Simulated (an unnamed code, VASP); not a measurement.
# One calculation of V, two programs

The input POSCAR:

```
V
1.0
    2.6940739632      0.0000000000      0.0000000000
   -1.3470369816      2.3331364918      0.0000000000
    0.0000000000      0.0000000000      4.3994227819
V
2
Direct
    0.3333333333      0.6666666667      0.2500000000
    0.6666666667      0.3333333333      0.7500000000
```

File INCAR.step1:

```
SYSTEM = V
PREC = Accurate ; ENCUT = 600
ISMEAR = -1 ; SIGMA = 0.1
LREAL = .FALSE. ; LASPH = .TRUE.
NELM = 100 ; GGA = PE
ALGO = Normal ; EDIFF = 1E-4
LWAVE = .TRUE. ; LCHARG = .FALSE.
```

The input INCAR.step2:

```
SYSTEM = V
PREC = Accurate ; ENCUT = 600
EDIFF = 1E-6 ; ISMEAR = -1
SIGMA = 0.1 ; LREAL = .FALSE.
LASPH = .TRUE. ; NELM = 100
ALGO = Normal ; ISIF = 3
LWAVE = .FALSE. ; LCHARG = .FALSE.
METAGGA = R2SCAN ; LMIXTAU = .TRUE.
IBRION = 2 ; NSW = 80
EDIFFG = -0.01 ; ISTART = 1
```

Contents of KPOINTS:

```
Automatic mesh
0
G
  13 13 7
  0 0 0
```

Input for the unnamed code:

```yaml
crystal:
  lattice:
    - [2.6940739632, 0.0, 0.0]
    - [-1.3470369816, 2.3331364918, 0.0]
    - [0.0, 0.0, 4.3994227819]
  atoms:
    - { symbol: V, position: [0.3333333333, 0.6666666667, 0.25] }
    - { symbol: V, position: [0.6666666667, 0.3333333333, 0.75] }
hamiltonian:
  xc: r2scan
  pseudopotentials:
    kind: paw
    paw:
      V: "pseudopotentials/V.paw"
basis:
  ecutwfc: 500
  fft_grid_basis: typed
kpoints:
  mp_grid: { grid: [13, 13, 7], shift: [0, 0, 0] }
magnetization:
  spin_polarized: false
scf:
  occupations: { method: fermi_dirac, width: 0.1 }
relax:
  max_steps: 60
  f_tol: 0.01
  cell: {}
output:
  write_density: true
  write_potential: true
  elf: true
  volumetric_format: npy
```

Alike in both runs: task relaxation of cell and atoms; functional r2SCAN; k mesh 13 × 13 × 7; occupations fermi-dirac, width 0.1 eV; no spin polarisation.

|  | VASP | unnamed code |
| --- | --- | --- |
| version | VASP 6.6.1 | unnamed code |
| potentials or method | VASP PAW PBE potentials, release 64 (V_sv) | plane waves (500 eV) with PAW, scalar-relativistic |
| plane-wave cutoff (eV) | 600 | 500 |
| valence electrons in the cell | 26 | 26 |

The unnamed code gave:

| Quantity | Value |
| --- | --- |
| relaxed volume (Å³/atom) | 13.66 |
| relaxed length of the cell vector where the two differ most in proportion (Å) | 4.663 |

Estimate VASP's values.

relaxed volume (Å³/atom): 13.70; relaxed length of the cell vector where the two differ most in proportion (Å): 4.668.

VASP's potentials were made for PBE, not for r2SCAN.

Cost of the runs:

- unnamed code: 59 s of wall time on 1 thread of an Intel Xeon Platinum 8259CL (Skylake/Cascade Lake), started by `dft run input.yaml --threads 1 --pin off --max-ram 3584MiB --backend cpu --events-out ev --progress --plain --runs-dir out`.

Each run was timed once on a host shared with other jobs, which can slow it. The unnamed code's time covers its whole relaxation, of 6 steps. The unnamed code was a development build.
